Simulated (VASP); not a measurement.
# AlN (P6_3mc) in VASP: single point with r2SCAN

Aim: the single point of AlN with r2SCAN.

Everything below comes from runs of VASP 6.6.1. Logs are shortened: lines on timing, memory, paths and dates and some standing lists are left out, and cuts for length are marked.

## Step 1: The cell of the first run

It takes space group P6_3mc (No. 186, hexagonal). Conventional cell: a = 3.107 Å, b = 3.107 Å, c = 4.978 Å, α = 90.00°, β = 90.00°, γ = 120.00°. Within 2.5 Å of Al (site symmetry 3m) lie 4 N at 1.89 to 1.90 Å. N (site symmetry 3m) has 4 Al at 1.89 to 1.90 Å within 2.5 Å.

## Step 2: Single point, r2SCAN

File POSCAR:

```
AlN
1.0
    3.1065399620      0.0000000000      0.0000000000
   -1.5532699810      2.6903425250      0.0000000000
    0.0000000000      0.0000000000      4.9781812065
Al N
2 2
Direct
    0.6666666667      0.3333333333      0.4991970977
    0.3333333333      0.6666666667      0.9991970977
    0.6666666667      0.3333333333      0.8808029023
    0.3333333333      0.6666666667      0.3808029023
```

File INCAR.step1:

```
SYSTEM = AlN
  PREC = Accurate
  ENCUT = 660
  ISMEAR = 0
  SIGMA = 0.02
  LREAL = .FALSE.
  LASPH = .TRUE.
  NELM = 120
  NBANDS = 16
  GGA = PE
  ALGO = Normal
  EDIFF = 1E-5
  LWAVE = .TRUE.
  LCHARG = .FALSE.
  GGA_COMPAT = .FALSE.
```

File INCAR.step2:

```
SYSTEM = AlN
  PREC = Accurate
  ENCUT = 660
  EDIFF = 1E-6
  ISMEAR = 0
  SIGMA = 0.02
  LREAL = .FALSE.
  LASPH = .TRUE.
  NELM = 120
  ALGO = Normal
  ISIF = 2
  LWAVE = .FALSE.
  LCHARG = .TRUE.
  METAGGA = R2SCAN
  LMIXTAU = .TRUE.
  LELF = .TRUE.
  LVHAR = .TRUE.
  NBANDS = 16
  ISTART = 1
  GGA_COMPAT = .FALSE.
```

File KPOINTS:

```
Automatic mesh
0
G
  9 9 6
  0 0 0
```

Potentials or basis: VASP PAW PBE potentials, release 64 (Al, N).

Run with:

```sh
cat potpaw_PBE.64/Al/POTCAR potpaw_PBE.64/N/POTCAR > POTCAR
cp INCAR.step1 INCAR
mpirun -np 1 vasp_std > vasp.out
cp INCAR.step2 INCAR
mpirun -np 1 vasp_std > vasp.out
```

OUTCAR:

```text
SYSTEM = AlN
   PREC = Accurate
   ENCUT = 660
   EDIFF = 1E-6
   ISMEAR = 0
   LREAL = .FALSE.
   LASPH = .TRUE.
   NELM = 120
   ISIF = 2
   METAGGA = R2SCAN
   ISTART = 1

 ion  position               nearest neighbor table
   1  0.667  0.333  0.499-   4 1.89   4 1.89   4 1.89   3 1.90   2 3.07   2 3.07   2 3.07   2 3.07
                             2 3.07   2 3.07
   2  0.333  0.667  0.999-   3 1.89   3 1.89   3 1.89   4 1.90   1 3.07   1 3.07   1 3.07   1 3.07
                             1 3.07   1 3.07
   3  0.667  0.333  0.881-   2 1.89   2 1.89   2 1.89   1 1.90
   4  0.333  0.667  0.381-   1 1.89   1 1.89   1 1.89   2 1.90

  LATTYP: Found a hexagonal cell.
 ALAT       =     3.1065399620
 C/A-ratio  =     1.6024842002

  Lattice vectors:

 A1 = (   3.1065399620,   0.0000000000,   0.0000000000)
 A2 = (  -1.5532699810,   2.6903425250,   0.0000000000)
 A3 = (   0.0000000000,   0.0000000000,   4.9781812065)

Analysis of symmetry for initial positions (statically):
=====================================================================
 Subroutine PRICEL returns:
 Original cell was already a primitive cell.

 Routine SETGRP: Setting up the symmetry group for a
 hexagonal supercell.

 Subroutine GETGRP returns: Found 12 space group operations
 (whereof  6 operations were pure point group operations)
 out of a pool of 24 trial point group operations.

The static configuration has the point symmetry C_3v.
 The point group associated with its full space group is C_6v.

Analysis of symmetry for dynamics (positions and initial velocities):
=====================================================================
 Subroutine PRICEL returns:
 Original cell was already a primitive cell.

 Routine SETGRP: Setting up the symmetry group for a
 hexagonal supercell.

 Subroutine GETGRP returns: Found 12 space group operations
 (whereof  6 operations were pure point group operations)
 out of a pool of 24 trial point group operations.

The dynamic configuration has the point symmetry C_3v.
 The point group associated with its full space group is C_6v.

 Subroutine INISYM returns: Found 12 space group operations
 (whereof  6 operations are pure point group operations),
 and found     1 'primitive' translations

----------------------------------------------------------------------------------------

                                     Primitive cell

  volume of cell :      41.6059

  direct lattice vectors                    reciprocal lattice vectors
     3.106539962  0.000000000  0.000000000     0.321901541  0.185849941  0.000000000
    -1.553269981  2.690342525  0.000000000     0.000000000  0.371699882  0.000000000
     0.000000000  0.000000000  4.978181207     0.000000000  0.000000000  0.200876577

  length of vectors
     3.106539962  3.106539962  4.978181207     0.371699882  0.371699882  0.200876577

  position of ions in fractional coordinates (direct lattice)
     0.666666667  0.333333333  0.499197098
     0.333333333  0.666666667  0.999197098
     0.666666667  0.333333333  0.880802902
     0.333333333  0.666666667  0.380802902

  ion indices of the primitive-cell ions
   primitive index   ion index
                 1           1
                 2           2
                 3           3
                 4           4

----------------------------------------------------------------------------------------

 KPOINTS: Automatic mesh

Automatic generation of k-mesh.
 Grid dimensions read from file:
 generate k-points for:    9    9    6

 Generating k-lattice:

  Cartesian coordinates                     Fractional coordinates (reciprocal lattice)
     0.035766838  0.020649993  0.000000000     0.111111111 -0.000000000  0.000000000
     0.000000000  0.041299987  0.000000000     0.000000000  0.111111111  0.000000000
     0.000000000  0.000000000  0.033479429     0.000000000  0.000000000  0.166666667

  Length of vectors
     0.041299987  0.041299987  0.033479429

  Shift w.r.t. Gamma in fractional coordinates (k-lattice)
     0.000000000  0.000000000  0.000000000

 Subroutine IBZKPT returns following result:
 ===========================================

 Found     48 irreducible k-points:

 Following reciprocal coordinates:
            Coordinates               Weight
  0.000000  0.000000  0.000000      1.000000
  0.111111  0.000000  0.000000      6.000000
  0.222222  0.000000  0.000000      6.000000
  0.333333  0.000000  0.000000      6.000000
  0.444444  0.000000  0.000000      6.000000
  0.111111  0.111111  0.000000      6.000000
[... 16 lines left out ...]
  0.333333  0.222222  0.166667     24.000000
  0.333333  0.333333  0.166667      4.000000
 [... further k-points ...]
   k-points           NKPTS =     48   k-points in BZ     NKDIM =     48   number of bands    NBANDS=     16
   number of dos      NEDOS =    301   number of ions     NIONS =      4
   total plane-waves  NPLWV =  32928
   dimension x,y,z NGX =    28 NGY =   28 NGZ =   42
   dimension x,y,z NGXF=    56 NGYF=   56 NGZF=   84
   ions per type =               2   2
   NGX,Y,Z   is equivalent  to a cutoff of  14.98, 14.98, 14.03 a.u.
   NGXF,Y,Z  is equivalent  to a cutoff of  29.97, 29.97, 28.05 a.u.
 SYSTEM =  AlN
   PREC   = accura    normal or accurate (medium, high low for compatibility)
   ISTART =      1    job   : 0-new  1-cont  2-samecut
   ICHARG =      0    charge: 1-file 2-atom 10-const
   ISPIN  =      1    spin polarized calculation?
   LNONCOLLINEAR =      F non collinear calculations
   LSORBIT =      F    spin-orbit coupling
   LASPH  =      T    aspherical Exc in radial PAW
   ENCUT  =  660.0 eV  48.51 Ry    6.96 a.u.   6.51  6.51 10.43*2*pi/ulx,y,z
   NELM   =    120;   NELMIN=  2; NELMDL=  0     # of ELM steps
   EDIFF  = 0.1E-05   stopping-criterion for ELM
   LREAL  =      F    real-space projection
   EDIFFG = 0.1E-04   stopping-criterion for IOM
   NSW    =      0    number of steps for IOM
   IBRION =     -1    ionic relax: 0-MD 1-quasi-New 2-CG
   NFREE  =      0    steps in history (QN), initial steepest desc. (CG)
   ISIF   =      2    stress and relaxation
   ISYM   =      2    0-nonsym 1-usesym 2-fastsym
   POTIM  = 0.5000    time-step for ionic-motion
   TEBEG  =    0.0;   TEEND  =   0.0 temperature during run
   PSTRESS=    0.0 pullay stress
   NELECT =      16.0000    total number of electrons
   NUPDOWN=      -1.0000    fix difference up-down
   EMIN   =  10.00;   EMAX   =-10.00  energy-range for DOS
   EFERMI =   0.00;   METHOD = LEGACY
   ISMEAR =     0;   SIGMA  =   0.02  broadening in eV -4-tet -1-fermi 0-gaus
   EFERMI_NEDOS =   21; number of points for ismear=-14 and -15
   IALGO  =     38    algorithm
   IMIX   =      4    mixing-type and parameters
     AMIX     =   0.40;   BMIX     =  1.00
     AMIX_MAG =   1.60;   BMIX_MAG =  1.00
  volume/ion in A,a.u.               =      10.40        70.19
  Fermi-wavevector in a.u.,A,eV,Ry     =   1.190501  2.249721 19.283436  1.417293
  Thomas-Fermi vector in A             =   2.326584
   LORBIT       =      0    0 simple, 1 ext, 2 COOP (PROOUT), +10 PAW based schemes
   METAGGA = R2SCAN    functional components
   LHFCALC =     F    Hartree Fock is set to
   AEXX    =    0.0000 exact exchange contribution
   IVDW    =     0    specifies the selected vdW correction
   LEPSILON=     F    determine dielectric tensor
   LRPA    =     F    only Hartree local field effects (RPA)
 non-spin polarized calculation
 Gauss-broadening in eV      SIGMA  =   0.02
  energy-cutoff  :      660.00
  volume of cell :       41.61
 maximum number of plane-waves:      1641
 NGX is ok and might be reduce to    28

 number of electron      16.0000001 magnetization

 Free energy of the ion-electron system (eV)
  ---------------------------------------------------
  ext. energy  EPLUGINS =         0.00000000
  ---------------------------------------------------
  free energy    TOTEN  =       -38.45434607 eV

  energy without entropy =      -38.45434607  energy(sigma->0) =      -38.45434607

 E-fermi :   6.0109     XC(G=0): -11.4176

 val. band max:        5.9200712018   @ k =   0.0000   0.0000   0.0000
 cond. band min:      10.8412681565   @ k =   0.0000   0.0000   0.0000
 fundamental gap:      4.9211969547
 Fermi energy:         6.0109196631

 k-point     1 :       0.0000    0.0000    0.0000
  band No.  band energies     occupation
      1     -10.0624      2.00000
      2      -7.9400      2.00000
      3      -0.1504      2.00000
      4       5.0351      2.00000
      5       5.0351      2.00000
      6       5.6957      2.00000
[... 8 lines left out ...]
     15      20.0447      0.00000
     16      20.0447      0.00000

 k-point     2 :       0.1111    0.0000    0.0000
  band No.  band energies     occupation
      1      -9.9046      2.00000
      2      -7.8526      2.00000
      3       0.0406      2.00000
      4       4.3346      2.00000
      5       4.8340      2.00000
      6       5.0281      2.00000
[... 8 lines left out ...]
     15      19.8931      0.00000
     16      20.0140      0.00000

 k-point     3 :       0.2222    0.0000    0.0000
  band No.  band energies     occupation
      1      -9.4585      2.00000
      2      -7.6347      2.00000
      3       0.5941      2.00000
      4       2.8228      2.00000
      5       3.7562      2.00000
      6       4.4199      2.00000
[... 8 lines left out ...]
     15      19.1263      0.00000
     16      19.8024      0.00000
[... 362 lines left out ...]
 k-point    23 :       0.3333    0.2222    0.1667
  band No.  band energies     occupation
      1      -7.9118      2.00000
      2      -7.4289      2.00000
      3       0.8603      2.00000
      4       1.5619      2.00000
      5       2.3849      2.00000
      6       3.4025      2.00000
[... 8 lines left out ...]
     15      19.7159      0.00000
     16      21.8976      0.00000

 k-point    24 :       0.3333    0.3333    0.1667
  band No.  band energies     occupation
      1      -7.5787      2.00000
      2      -7.5787      2.00000
      3       1.1465      2.00000
      4       1.7238      2.00000
      5       1.7238      2.00000
      6       3.1657      2.00000
[... 8 lines left out ...]
     15      19.9763      0.00000
     16      22.1802      0.00000

 [... further k-points ...]

------------------------ aborting loop because EDIFF is reached ----------------------------------------

  FORCE on cell =-STRESS in cart. coord.  units (eV):
  Direction    XX          YY          ZZ          XY          YZ          ZX
  --------------------------------------------------------------------------------------
  -------------------------------------------------------------------------------------
  Total       -0.0823447     -0.0823447     -0.0818004      0.0000000      0.0000000     -0.0000000
  in kB       -3.1709601     -3.1709601     -3.1500021      0.0000000      0.0000000     -0.0000000
  external PRESSURE =      -3.1639741 kB  Pullay stress =       0.0000000 kB

 VOLUME and BASIS-vectors are now :
 -----------------------------------------------------------------------------
  energy-cutoff  :      660.00
  volume of cell :       41.61
      direct lattice vectors                 reciprocal lattice vectors
     3.106539962  0.000000000  0.000000000     0.321901541  0.185849941  0.000000000
    -1.553269981  2.690342525  0.000000000     0.000000000  0.371699882  0.000000000
     0.000000000  0.000000000  4.978181207     0.000000000  0.000000000  0.200876577

 POSITION                                       TOTAL-FORCE (eV/Angst)
 -----------------------------------------------------------------------------------
      1.55327      0.89678      2.48509         0.000000      0.000000      0.001462
     -0.00000      1.79356      4.97418         0.000000     -0.000000      0.001462
      1.55327      0.89678      4.38480        -0.000000      0.000000     -0.001462
     -0.00000      1.79356      1.89571         0.000000     -0.000000     -0.001462
 -----------------------------------------------------------------------------------
    total drift:                               -0.000000      0.000000      0.013525

  FREE ENERGIE OF THE ION-ELECTRON SYSTEM (eV)
  ---------------------------------------------------
  free  energy   TOTEN  =       -38.4543460674 eV

  energy  without entropy=      -38.4543460674  energy(sigma->0) =      -38.45434607
```

Wall time 2.9 min (1 thread of Intel Xeon (Emerald Rapids), shared host); peak memory 0.2 GiB.

What came out:

| Property | Result |
| --- | --- |
| Free energy | -38.4543 eV |
| Pressure | -0.3 GPa |
| Band gap on the k mesh | 4.92 eV |

Caveat: the PAW data sets were made with another functional, which shifts forces and pressure a little. A k mesh can miss the band edges.
